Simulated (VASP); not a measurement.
Write the native input for VASP 6.6.1 that does the following.

```yaml
Task: relaxation of cell and atoms
Functional: PBE
Potentials_or_basis: VASP PAW PBE potentials, release 64 (Fe, Pt)
Cutoff: 600 eV
k_mesh: 6 × 6 × 2
Occupations: gaussian, width 0.1 eV
Spin: collinear spin, ferromagnetic start
Starting_moments: "[4.0, 0.0, 0.0, 0.0] μB"
Dipole_correction: no
Further_INCAR_settings: ALGO = Normal; EDIFF = 1e-06; IBRION = 2; EDIFFG = -0.04; NSW = 90; ISIF = 3
```

The structure of FePt3 lies in POSCAR:

```
FePt3
1.0
    2.7962980100      0.0000000000      0.0000000000
   -1.3981490100      2.4216651100      0.0000000000
    0.0000000000      0.0000000000      8.8063698400
Fe Pt
1 3
Direct
    0.6666666700      0.3333333300      0.5000000000
    0.3333333300      0.6666666700      0.7500000000
    0.3333333300      0.6666666700      0.2500000000
    0.6666666700      0.3333333300      0.0000000000
```

These files were run (other wordings do the same):

INCAR

```
PREC     = Accurate       # precision mode
ENCUT    = 600            # plane-wave cutoff, eV
EDIFF    = 1E-6           # SCF threshold, eV
ISMEAR   = 0              # smearing method
SIGMA    = 0.1            # smearing width, eV
LREAL    = F              # projectors in reciprocal space
LASPH    = T              # aspherical terms in the spheres
NELM     = 150            # most SCF steps
ALGO     = Normal         # electronic algorithm
ISIF     = 3              # what is computed and relaxed
LWAVE    = F              # write WAVECAR
LCHARG   = F              # write CHGCAR
ISPIN    = 2              # spin polarisation
MAGMOM   = 4 0 0 0        # initial moments
LORBIT   = 11             # projections on sites
LMAXMIX  = 4              # l up to which the mixer works
GGA      = PE             # functional
IBRION   = 2              # ionic algorithm
NSW      = 90             # ionic steps
EDIFFG   = -0.04          # ionic threshold
```

KPOINTS

```
regular mesh
0
Gamma
  6 6 2
```

Potentials or basis: VASP PAW PBE potentials, release 64 (Fe, Pt).

Command:

```console
$ cat potpaw_PBE.64/Fe/POTCAR potpaw_PBE.64/Pt/POTCAR > POTCAR
$ mpirun -np 1 vasp_std > vasp.out
```

Results of the run:

```
Relaxed volume                                        : 14.87 Å³/atom
Relaxed cell                                          : a = 2.748 Å, b = 2.748 Å, c = 9.099 Å, α = 90.00°, β = 90.00°, γ = 120.00°
Space group after relaxing (to 0.1 Å)                 : P-6m2 (No. 187)
Energy gained by relaxing                             : 105.6 meV/atom
Ionic steps                                           : 10
Pressure after relaxing                               : 0.0 GPa
Largest force after relaxing                          : 0.022 eV/Å
Net moment                                            : 3.29 μB per cell
Site moments                                          : Fe +2.96; Pt +0.18, -0.04 (each value once) μB
Valence electrons inside the program's atomic spheres : Fe 6.98; Pt 9.31, 9.22 (each value once)
```

Caveat: the k points lie up to 0.44 Å⁻¹ apart in the final cell.

Run time: 12 min on 1 thread of Intel(R) Xeon(R) Platinum 8259CL CPU @ 2.50GHz (Skylake/Cascade Lake), on a shared host, peak memory 0.25 GiB.
